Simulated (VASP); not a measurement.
# AlGa14P16 (a cell with a defect) in VASP: a series of runs, part 2 of 2

VASP 6.6.1. Earlier steps stand in the parts before.

### 4 Single point, PBE

INCAR

```
SYSTEM = AlGa14P16
ALGO     = Normal         ! electronic algorithm
EDIFF    = 1E-6           ! SCF threshold, eV
ENCUT    = 400            ! plane-wave cutoff, eV
GGA      = PE             ! functional
GGA_COMPAT= .False.      
ISIF     = 2              ! what is computed and relaxed
ISMEAR   = -1             ! smearing method
LASPH    = .True.         ! aspherical terms in the spheres
LCHARG   = .True.         ! write CHGCAR
LELF     = .True.         ! ELF
LREAL    = Auto         
LVHAR    = .True.       
LWAVE    = .False.        ! write WAVECAR
NBANDS   = 154            ! bands
NELECT   = 268.0        
NELM     = 120            ! most SCF steps
PREC     = Accurate       ! precision mode
SIGMA    = 0.01           ! smearing width, eV
```

KPOINTS

```
k-points
0
Gamma
  1 1 1
  0 0 0
```

POSCAR

```
AlGa14P16
1.0
   -5.4516250000      5.4516250000     -5.4516250000
    5.4516250000      5.4516250000      5.4516250000
    5.4516250000     -5.4516250000     -5.4516250000
Al Ga P
1 14 16
Direct
    0.2542138007      0.4944091760      0.2540903393
   -0.0002033794      0.2390690270      0.7462179448
    0.0001821546      0.5011378654      0.4994423619
   -0.0008952136      0.7474477318      0.2367460062
    0.2376895843      0.0003744279      0.7453255626
    0.2526571441      0.2548337922      0.4918640607
    0.2371227764      0.7472216583     -0.0009412403
    0.4993091992      0.0014288239      0.4990471022
    0.4919898742      0.2550417821      0.2522752804
    0.4997665425      0.5011188628      0.0000035519
    0.5079768939      0.7621620728      0.7610064639
    0.7453067050      0.0002814560      0.2374823639
    0.7468237084      0.2389314209     -0.0002776732
    0.7610440720      0.5082534302      0.7610128233
    0.7614276951      0.7620660242      0.5080581155
    0.0000767833      0.0007931891      0.7687000539
   -0.0013337113      0.2499175709      0.4967735879
    0.0014604998      0.4989071089      0.2487909264
   -0.0016348657      0.7698420574     -0.0020154210
    0.2484921208      0.0007295800      0.4966226866
    0.2344580461      0.2376770860      0.2343237886
    0.2490328066      0.4986615906      0.0012557112
    0.2483082133      0.7515249941      0.7499596282
    0.4967419925      0.0009485276      0.2483009053
    0.4972988181      0.2499144308     -0.0015802933
    0.5021221977      0.5028332193      0.7516387163
    0.5009266810      0.7523442184      0.5006491428
    0.7688076133      0.0003767277     -0.0001674754
    0.7500650161      0.2486106827      0.7498656166
    0.7518352724      0.5026752647      0.5020467439
    0.7501342285      0.7515504379      0.2483132227
```

Run with:

```sh
cat potpaw_PBE.64/Al/POTCAR potpaw_PBE.64/Ga_d/POTCAR potpaw_PBE.64/P/POTCAR > POTCAR
mpirun -np 1 vasp_gam > vasp.out
```

Run time: 3 min. Hardware: 1 thread of Intel Xeon (Emerald Rapids), shared host; peak memory 0.57 GiB.

It converged, with:

```
Free energy   : -123.0710 eV
Largest force : 0.025 eV/Å
```

Forces on the atoms (eV/Å):
```
Al  -0.007 -0.005  0.018
Ga  -0.003 -0.004  0.000
Ga  -0.003 -0.002  0.002
Ga  -0.004 -0.002  0.001
Ga   0.006  0.000  0.012
Ga  -0.008  0.011  0.020
Ga  -0.001  0.000  0.007
Ga  -0.012 -0.015 -0.015
Ga   0.011 -0.011  0.015
Ga  -0.001 -0.005  0.001
Ga  -0.005  0.014 -0.001
Ga  -0.001  0.006  0.011
Ga  -0.004 -0.003  0.006
Ga   0.007  0.012 -0.016
Ga   0.018 -0.004  0.004
P   -0.017  0.009 -0.016
P    0.013 -0.005 -0.011
P    0.009  0.012 -0.007
P   -0.005 -0.010  0.012
P    0.009 -0.004 -0.003
P   -0.007 -0.005 -0.002
P    0.012  0.008 -0.007
P   -0.001 -0.008 -0.004
P   -0.008  0.008 -0.004
P   -0.003  0.012 -0.009
P    0.003 -0.013 -0.004
P    0.003  0.004  0.006
P    0.010 -0.015 -0.015
P    0.014  0.011  0.003
P   -0.013  0.003 -0.001
P   -0.009  0.000 -0.001
```

Levels at points of the mesh, in eV from the Fermi level:
| k point | band 132 | band 133 | band 134 | band 135 | band 136 | band 137 |
| --- | --- | --- | --- | --- | --- | --- |
| (0.00, 0.00, 0.00) | -0.32 | -0.31 | -0.30 | 0.89 | 0.91 | 0.93 |

Caveat: the k points lie up to 0.81 Å⁻¹ apart, too coarse for converged energies, forces and pressures; the cell carries a net charge on a neutralising background, which shifts energy and pressure; the cell is charged against a uniform background, so pressure and absolute levels hang on convention.

### 5 Single point, PBE

INCAR

```
PREC     = Accurate       # precision mode
ENCUT    = 400            # plane-wave cutoff, eV
EDIFF    = 1E-6           # SCF threshold, eV
ISMEAR   = -1             # smearing method
SIGMA    = 0.01           # smearing width, eV
LREAL    = Auto         
LASPH    = True           # aspherical terms in the spheres
NELM     = 120            # most SCF steps
ALGO     = Normal         # electronic algorithm
ISIF     = 2              # what is computed and relaxed
LWAVE    = False          # write WAVECAR
LCHARG   = False          # write CHGCAR
GGA      = PE             # functional
NELECT   = 268.0        
NBANDS   = 154            # bands
GGA_COMPAT= False
```

KPOINTS

```
Automatic mesh
0
Gamma
  1 1 1
```

POSCAR

```
AlGa14P16
1.0
   -5.4516250000      5.4516250000     -5.4516250000
    5.4516250000      5.4516250000      5.4516250000
    5.4516250000     -5.4516250000     -5.4516250000
Al Ga P
1 14 16
Direct
    0.0110456057      0.0064597253      0.0108471327
    0.0122810171      0.2618934721      0.7585596038
   -0.0033808268      0.5007696788      0.4887919657
   -0.0026231628      0.7390257951      0.2504708229
    0.2508384197      0.0000994199      0.7511121913
    0.2492923670      0.2457421411      0.4883851145
    0.2508482333      0.7385577695     -0.0022992227
    0.5041136358     -0.0078240891      0.5036095660
    0.4885225965      0.2464531218      0.2489144063
    0.4888871667      0.5004362919     -0.0037703437
    0.5032520579      0.7535138605      0.7406785133
    0.7506107812     -0.0000157751      0.2500295783
    0.7601586683      0.2621823768      0.0126160548
    0.7496787655      0.4994965721      0.7498405521
    0.7418661408      0.7537476441      0.5036031459
    0.0023257286      0.0023339830      0.7541349598
    0.0004081352      0.2510962328      0.4984588082
    0.0205688212      0.5012340357      0.2515823264
    0.0003988719      0.7486341229     -0.0000344851
    0.2510375347     -0.0020410428      0.5006968564
    0.2480265059      0.2630555110      0.2481026299
    0.2510084608      0.4997977667      0.0195538028
    0.2503291221      0.7493704171      0.7484540848
    0.5006042235     -0.0015149611      0.2506490267
    0.4996403825      0.2512490313      0.0003187123
    0.4991486942      0.5000736478      0.7471905166
    0.4803430170      0.7310352418      0.4794913443
    0.7540319629      0.0018725609      0.0014535116
    0.7527851787      0.2517465893      0.7525790017
    0.7476088322      0.4999823906      0.4994695160
    0.7481539908      0.7495185381      0.2500769954
```

Run with:

```sh
cat potpaw_PBE.64/Al/POTCAR potpaw_PBE.64/Ga_d/POTCAR potpaw_PBE.64/P/POTCAR > POTCAR
mpirun -np 1 vasp_gam > vasp.out
```

Wall time 3.2 min (1 thread of Intel Xeon 8481C, shared host); peak memory 0.55 GiB.

It converged, with:

```
Free energy   : -123.0710 eV
Largest force : 0.021 eV/Å
```

Forces in eV/Å, atoms in the order of the input:
```
Al  -0.002  0.004 -0.005
Ga   0.007 -0.005 -0.010
Ga   0.000 -0.001 -0.002
Ga  -0.002  0.000 -0.001
Ga  -0.010 -0.001  0.009
Ga  -0.007  0.001  0.011
Ga  -0.010  0.002  0.002
Ga   0.008  0.000 -0.017
Ga   0.001 -0.012  0.001
Ga   0.002 -0.005  0.002
Ga  -0.002 -0.001  0.005
Ga   0.000 -0.001  0.004
Ga   0.005  0.005  0.004
Ga  -0.001  0.005 -0.001
Ga  -0.002 -0.007  0.007
P    0.003 -0.010  0.000
P   -0.002 -0.004 -0.004
P   -0.005 -0.016  0.002
P    0.013 -0.007  0.015
P    0.015  0.006  0.006
P    0.007  0.008  0.006
P   -0.003  0.010 -0.003
P    0.006 -0.005 -0.004
P    0.001  0.010 -0.001
P    0.005  0.009 -0.007
P    0.004  0.004 -0.011
P    0.002 -0.002 -0.003
P   -0.012 -0.003 -0.010
P   -0.001 -0.001  0.002
P   -0.005  0.009  0.009
P   -0.013  0.010 -0.006
```

Levels at points of the mesh, in eV from the Fermi level:
```
           k point  band 131  band 132  band 133  band 134  band 135  band 136  band 137  band 138
(0.00, 0.00, 0.00)     -1.14     -0.27     -0.26     -0.25      0.94      0.96      0.98      0.99
```

Caveat: the k points lie up to 0.81 Å⁻¹ apart, too coarse for converged energies, forces and pressures; the cell carries a net charge on a neutralising background, which shifts energy and pressure; the cell is charged against a uniform background, so pressure and absolute levels hang on convention.
